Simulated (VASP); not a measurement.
# V2O5 (P-62m) in VASP: relaxation of cell and atoms with PBE

Aim: the relaxation of cell and atoms of V2O5 with PBE.

Everything below comes from runs of VASP 6.6.1. Logs are shortened: lines on timing, memory, paths and dates and some standing lists are left out, and cuts for length are marked.

### 1 The cell of the first run

The structure is hexagonal, space group P-62m (No. 189). Conventional cell: a = 6.124 Å, b = 6.124 Å, c = 3.658 Å, α = 90.00°, β = 90.00°, γ = 120.00°. V (site symmetry -6) has 5 O at 1.78 to 1.83 Å within 2.4 Å. O (site symmetry -6) has 2 V at 1.83 Å within 2.4 Å. O (site symmetry m2m) has 2 V at 1.78 Å within 2.4 Å.

The cell was generated, and may not be a known phase.

### 2 Relaxation of cell and atoms, PBE

File INCAR:

```
ALGO = Normal
EDIFF = 1E-7
EDIFFG = -0.01
ENCUT = 600
GGA = PE
IBRION = 2
ISIF = 3
ISMEAR = 0
LASPH = T
LCHARG = F
LREAL = F
LWAVE = F
NELM = 60
NSW = 100
PREC = Accurate
SIGMA = 0.01
```

File KPOINTS:

```
k-points
0
Gamma
  6 6 10
```

File POSCAR:

```
V2O5
1.0
    6.1242158698      0.0000000000      0.0000000000
   -3.0621079349      5.3037265215      0.0000000000
    0.0000000000      0.0000000000      3.6581114416
V O
2 5
Direct
    0.3333333333      0.6666666667      0.5000000000
    0.6666666667      0.3333333333      0.5000000000
    0.3333333333      0.6666666667      0.0000000000
    0.0000000000      0.5340300576      0.5000000000
    0.4659699424      0.4659699424      0.5000000000
    0.5340300576      0.0000000000      0.5000000000
    0.6666666667      0.3333333333      0.0000000000
```

Potentials or basis: VASP PAW PBE potentials, release 64 (V_sv, O).

Launch:

```bash
> cat potpaw_PBE.64/V_sv/POTCAR potpaw_PBE.64/O/POTCAR > POTCAR
> mpirun -np 1 vasp_std > vasp.out
```

OUTCAR:

```text
EDIFF = 1E-7
   EDIFFG = -0.01
   ENCUT = 600
   GGA = PE
   IBRION = 2
   ISIF = 3
   ISMEAR = 0
   LASPH = T
   LREAL = F
   NELM = 60
   NSW = 100
   PREC = Accurate

 ion  position               nearest neighbor table
   1  0.333  0.667  0.500-   4 1.78   6 1.78   5 1.78   3 1.83   3 1.83
   2  0.667  0.333  0.500-   6 1.78   4 1.78   5 1.78   7 1.83   7 1.83
   3  0.333  0.667  0.000-   1 1.83   1 1.83
   4  0.000  0.534  0.500-   1 1.78   2 1.78
   5  0.466  0.466  0.500-   1 1.78   2 1.78
   6  0.534  0.000  0.500-   2 1.78   1 1.78
   7  0.667  0.333  0.000-   2 1.83   2 1.83

  LATTYP: Found a hexagonal cell.
 ALAT       =     6.1242158698
 C/A-ratio  =     0.5973191539

  Lattice vectors:

 A1 = (   6.1242158698,   0.0000000000,   0.0000000000)
 A2 = (  -3.0621079349,   5.3037265215,   0.0000000000)
 A3 = (   0.0000000000,   0.0000000000,   3.6581114416)

Analysis of symmetry for initial positions (statically):
=====================================================================
 Subroutine PRICEL returns:
 Original cell was already a primitive cell.

 Routine SETGRP: Setting up the symmetry group for a
 hexagonal supercell.

 Subroutine GETGRP returns: Found 12 space group operations
 (whereof 12 operations were pure point group operations)
 out of a pool of 24 trial point group operations.

The static configuration has the point symmetry D_3h.

Analysis of symmetry for dynamics (positions and initial velocities):
=====================================================================
 Subroutine PRICEL returns:
 Original cell was already a primitive cell.

 Routine SETGRP: Setting up the symmetry group for a
 hexagonal supercell.

 Subroutine GETGRP returns: Found 12 space group operations
 (whereof 12 operations were pure point group operations)
 out of a pool of 24 trial point group operations.

The dynamic configuration has the point symmetry D_3h.

 Subroutine INISYM returns: Found 12 space group operations
 (whereof 12 operations are pure point group operations),
 and found     1 'primitive' translations

----------------------------------------------------------------------------------------

                                     Primitive cell

  volume of cell :     118.8197

  direct lattice vectors                    reciprocal lattice vectors
     6.124215870  0.000000000  0.000000000     0.163286210  0.094273337  0.000000000
    -3.062107935  5.303726521  0.000000000     0.000000000  0.188546675  0.000000000
     0.000000000  0.000000000  3.658111442     0.000000000  0.000000000  0.273365100

  length of vectors
     6.124215870  6.124215870  3.658111442     0.188546675  0.188546675  0.273365100

  position of ions in fractional coordinates (direct lattice)
     0.333333333  0.666666667  0.500000000
     0.666666667  0.333333333  0.500000000
     0.333333333  0.666666667  0.000000000
     1.000000000  0.534030058  0.500000000
     0.465969942  0.465969942  0.500000000
     0.534030058  0.000000000  0.500000000
     0.666666667  0.333333333  0.000000000

  ion indices of the primitive-cell ions
   primitive index   ion index
                 1           1
                 2           2
                 3           3
                 4           4
                 5           5
                 6           6
                 7           7

----------------------------------------------------------------------------------------

 KPOINTS: k-points

Automatic generation of k-mesh.
 Grid dimensions read from file:
 generate k-points for:    6    6   10

 Generating k-lattice:

  Cartesian coordinates                     Fractional coordinates (reciprocal lattice)
     0.027214368  0.015712223  0.000000000     0.166666667 -0.000000000  0.000000000
     0.000000000  0.031424446  0.000000000     0.000000000  0.166666667  0.000000000
     0.000000000  0.000000000  0.027336510     0.000000000  0.000000000  0.100000000

  Length of vectors
     0.031424446  0.031424446  0.027336510

  Shift w.r.t. Gamma in fractional coordinates (k-lattice)
     0.000000000  0.000000000  0.000000000

 Subroutine IBZKPT returns following result:
 ===========================================

 Found     42 irreducible k-points:

 Following reciprocal coordinates:
            Coordinates               Weight
  0.000000  0.000000  0.000000      1.000000
  0.166667 -0.000000  0.000000      6.000000
  0.333333  0.000000  0.000000      6.000000
  0.500000  0.000000  0.000000      3.000000
  0.166667  0.166667  0.000000      6.000000
  0.333333  0.166667  0.000000     12.000000
[... 16 lines left out ...]
  0.166667 -0.000000  0.300000     12.000000
  0.333333  0.000000  0.300000     12.000000
 [... further k-points ...]
   k-points           NKPTS =     42   k-points in BZ     NKDIM =     42   number of bands    NBANDS=     33
   number of dos      NEDOS =    301   number of ions     NIONS =      7
   total plane-waves  NPLWV =  75000
   dimension x,y,z NGX =    50 NGY =   50 NGZ =   30
   dimension x,y,z NGXF=   100 NGYF=  100 NGZF=   60
   ions per type =               2   5
   NGX,Y,Z   is equivalent  to a cutoff of  13.57, 13.57, 13.63 a.u.
   NGXF,Y,Z  is equivalent  to a cutoff of  27.15, 27.15, 27.27 a.u.
 SYSTEM =  unknown system
   PREC   = accura    normal or accurate (medium, high low for compatibility)
   ISTART =      0    job   : 0-new  1-cont  2-samecut
   ICHARG =      2    charge: 1-file 2-atom 10-const
   ISPIN  =      1    spin polarized calculation?
   LNONCOLLINEAR =      F non collinear calculations
   LSORBIT =      F    spin-orbit coupling
   LASPH  =      T    aspherical Exc in radial PAW
   ENCUT  =  600.0 eV  44.10 Ry    6.64 a.u.  12.23 12.23  7.31*2*pi/ulx,y,z
   NELM   =     60;   NELMIN=  2; NELMDL= -5     # of ELM steps
   EDIFF  = 0.1E-06   stopping-criterion for ELM
   LREAL  =      F    real-space projection
   EDIFFG = -.1E-01   stopping-criterion for IOM
   NSW    =    100    number of steps for IOM
   IBRION =      2    ionic relax: 0-MD 1-quasi-New 2-CG
   NFREE  =      1    steps in history (QN), initial steepest desc. (CG)
   ISIF   =      3    stress and relaxation
   ISYM   =      2    0-nonsym 1-usesym 2-fastsym
   POTIM  = 0.5000    time-step for ionic-motion
   TEBEG  =    0.0;   TEEND  =   0.0 temperature during run
   PSTRESS=    0.0 pullay stress
   NELECT =      56.0000    total number of electrons
   NUPDOWN=      -1.0000    fix difference up-down
   EMIN   =  10.00;   EMAX   =-10.00  energy-range for DOS
   EFERMI =   0.00;   METHOD = LEGACY
   ISMEAR =     0;   SIGMA  =   0.01  broadening in eV -4-tet -1-fermi 0-gaus
   EFERMI_NEDOS =   21; number of points for ismear=-14 and -15
   IALGO  =     38    algorithm
   IMIX   =      4    mixing-type and parameters
     AMIX     =   0.40;   BMIX     =  1.00
     AMIX_MAG =   1.60;   BMIX_MAG =  1.00
  volume/ion in A,a.u.               =      16.97       114.55
  Fermi-wavevector in a.u.,A,eV,Ry     =   1.274015  2.407540 22.083822  1.623115
  Thomas-Fermi vector in A             =   2.406807
   LORBIT       =      0    0 simple, 1 ext, 2 COOP (PROOUT), +10 PAW based schemes
   GGA     = PE    functional components
   LHFCALC =     F    Hartree Fock is set to
   AEXX    =    0.0000 exact exchange contribution
   IVDW    =     0    specifies the selected vdW correction
   LEPSILON=     F    determine dielectric tensor
   LRPA    =     F    only Hartree local field effects (RPA)
 conjugate gradient relaxation of ions
 non-spin polarized calculation
 Gauss-broadening in eV      SIGMA  =   0.01
  energy-cutoff  :      600.00
  volume of cell :      118.82
 maximum number of plane-waves:      3993
 NGX is ok and might be reduce to    50
   NGX = 25   NGY = 25   NGZ = 15

--------------------------------------- Ionic step        1  -------------------------------------------

 number of electron      56.0000006 magnetization

 Free energy of the ion-electron system (eV)
  ---------------------------------------------------
  ext. energy  EPLUGINS =         0.00000000
  ---------------------------------------------------
  free energy    TOTEN  =       -57.81160411 eV

  energy without entropy =      -57.81160411  energy(sigma->0) =      -57.81160411

------------------------ aborting loop because EDIFF is reached ----------------------------------------

  FORCE on cell =-STRESS in cart. coord.  units (eV):
  Direction    XX          YY          ZZ          XY          YZ          ZX
  --------------------------------------------------------------------------------------
  -------------------------------------------------------------------------------------
  Total        0.3876306      0.3876306      0.0959169      0.0000000      0.0000000      0.0000000
  in kB        5.2268505      5.2268505      1.2933533      0.0000000      0.0000000      0.0000000
  external PRESSURE =       3.9156848 kB  Pullay stress =       0.0000000 kB
[... 104 lines left out ...]
  FREE ENERGIE OF THE ION-ELECTRON SYSTEM (eV)
  ---------------------------------------------------
  free  energy   TOTEN  =       -57.8122636079 eV

  energy  without entropy=      -57.8122636079  energy(sigma->0) =      -57.81226361

 E-fermi :  -0.0070     XC(G=0):  -8.0006

 val. band max:       -0.0821797664   @ k =   0.0000   0.0000   0.5000
 cond. band min:       0.0789880654   @ k =   0.0000   0.0000   0.0000
 fundamental gap:      0.1611678318
 Fermi energy:        -0.0069873930

 k-point     1 :       0.0000    0.0000    0.0000
  band No.  band energies     occupation
      1     -65.4622      2.00000
      2     -65.4584      2.00000
      3     -39.4154      2.00000
      4     -39.4154      2.00000
      5     -39.3563      2.00000
      6     -39.3563      2.00000
[... 853 lines left out ...]
     32       2.0602      0.00000
     33       2.4021      0.00000

 [... further k-points ...]

[... ionic steps 4 to 21 ...]

--------------------------------------- Ionic step       22  -------------------------------------------

 number of electron      55.9999995 magnetization

------------------------ aborting loop because EDIFF is reached ----------------------------------------

  FORCE on cell =-STRESS in cart. coord.  units (eV):
  Direction    XX          YY          ZZ          XY          YZ          ZX
  --------------------------------------------------------------------------------------
  -------------------------------------------------------------------------------------
  Total       -0.1460958     -0.1460958      0.1356661      0.0000000     -0.0000000      0.0000000
  in kB       -2.0321667     -2.0321667      1.8870910      0.0000000     -0.0000000      0.0000000
  external PRESSURE =      -0.7257475 kB  Pullay stress =       0.0000000 kB
[... 67 lines left out ...]
  energy  without entropy=      -57.8194616405  energy(sigma->0) =      -57.81946164

--------------------------------------- Ionic step       24  -------------------------------------------

 number of electron      55.9999995 magnetization

 Free energy of the ion-electron system (eV)
  ---------------------------------------------------
  ext. energy  EPLUGINS =         0.00000000
  ---------------------------------------------------
  free energy    TOTEN  =       -57.81953564 eV

  energy without entropy =      -57.81953564  energy(sigma->0) =      -57.81953564

 E-fermi :   0.1811     XC(G=0):  -8.1603

 val. band max:        0.0546289961   @ k =   0.0000   0.0000   0.5000
 cond. band min:       0.2362251206   @ k =   0.0000   0.0000   0.0000
 fundamental gap:      0.1815961246
 Fermi energy:         0.1810565663

 k-point     1 :       0.0000    0.0000    0.0000
  band No.  band energies     occupation
      1     -65.3058      2.00000
      2     -65.3010      2.00000
      3     -39.2611      2.00000
      4     -39.2611      2.00000
      5     -39.1952      2.00000
      6     -39.1952      2.00000
[... 853 lines left out ...]
     32       2.2119      0.00000
     33       2.5453      0.00000

 [... further k-points ...]

------------------------ aborting loop because EDIFF is reached ----------------------------------------

  FORCE on cell =-STRESS in cart. coord.  units (eV):
  Direction    XX          YY          ZZ          XY          YZ          ZX
  --------------------------------------------------------------------------------------
  -------------------------------------------------------------------------------------
  Total        0.0127155      0.0127155      0.0444477      0.0000000      0.0000000      0.0000000
  in kB        0.1770017      0.1770017      0.6187163      0.0000000      0.0000000      0.0000000
  external PRESSURE =       0.3242399 kB  Pullay stress =       0.0000000 kB
[... 22 lines left out ...]
  FREE ENERGIE OF THE ION-ELECTRON SYSTEM (eV)
  ---------------------------------------------------
  free  energy   TOTEN  =       -57.8195356413 eV

  energy  without entropy=      -57.8195356413  energy(sigma->0) =      -57.81953564

 reached required accuracy - stopping structural energy minimisation
```

It took 80 min on 1 thread of Intel Xeon 8259CL, shared host; peak memory 0.35 GiB.

What came out:

* Free energy: -57.8195 eV
* Relaxed volume: 16.44 Å³/atom
* Relaxed cell: a = 6.029 Å, b = 6.029 Å, c = 3.657 Å, α = 90.00°, β = 90.00°, γ = 120.00°
* Space group after relaxing (to 0.1 Å): P-62m (No. 189)
* Energy gained by relaxing: 1.1 meV/atom
* Ionic steps: 24
* Pressure after relaxing: 0.0 GPa
* Band gap on the k mesh: 0.18 eV (least direct gap 0.70 eV)

The path:
```
step  energy change (eV)  largest force (eV/Å)  pressure (GPa)  volume (Å³)
   1              0.0000                0.0332            0.39       118.82
   2             -0.0003                0.0045           -0.39       119.53
   3             -0.0007                0.0169           -0.05       119.22
   4             -0.0007                0.0161            0.01       119.18
   5             -0.0007                0.0163            0.00       119.18
   6             -0.0008                0.0162            0.01       119.16
   7             -0.0009                0.0169            0.03       119.09
   8             -0.0013                0.0184            0.07       118.95
   9             -0.0019                0.0205            0.15       118.68
  10             -0.0031                0.0236            0.25       118.14
  11             -0.0054                0.0198            0.32       117.06
  12             -0.0053                0.0449           -0.11       114.92
  13             -0.0064                0.0074            0.27       116.29
  14             -0.0066                0.0087            0.15       115.72
  15             -0.0066                0.0091            0.14       115.71
  16             -0.0067                0.0103            0.12       115.67
  17             -0.0069                0.0126            0.06       115.60
  18             -0.0072                0.0179           -0.04       115.47
  19             -0.0073                0.0303           -0.27       115.20
  20             -0.0073                0.0261           -0.20       115.28
  21             -0.0075                0.0224           -0.17       115.26
  22             -0.0078                0.0114           -0.07       115.18
  23             -0.0079                0.0101            0.11       115.03
  24             -0.0079                0.0010            0.03       115.10
```

Final structure:
```
V O
1.0
     6.02862    0.00000    0.00000
    -3.01431    5.22094    0.00000
     0.00000    0.00000    3.65680
V O
2 5
Direct
  0.33333 0.66667 0.50000
  0.66667 0.33333 0.50000
  0.33333 0.66667 0.00000
  0.00000 0.56622 0.50000
  0.43378 0.43378 0.50000
  0.56622 0.00000 0.50000
  0.66667 0.33333 0.00000
```

Levels at points of the mesh, in eV from the valence-band top:
| k point | band 26 | band 27 | band 28 | band 29 | band 30 | band 31 |
| --- | --- | --- | --- | --- | --- | --- |
| (0.00, 0.00, 0.00) | -0.85 | -0.85 | -0.52 | 0.18 | 0.18 | 0.96 |
| (0.50, 0.00, 0.00) | -1.34 | -1.32 | -1.02 | 0.21 | 1.21 | 1.77 |
| (0.00, 0.00, 0.50) | -1.99 | 0.00 | 0.00 | 0.83 | 0.83 | 2.66 |
| (0.50, 0.00, 0.50) | -1.03 | -0.48 | -0.04 | 2.09 | 2.32 | 2.67 |

Caveat: semilocal functionals underestimate gaps, and a narrow one can read as zero. A k mesh can miss the band edges.
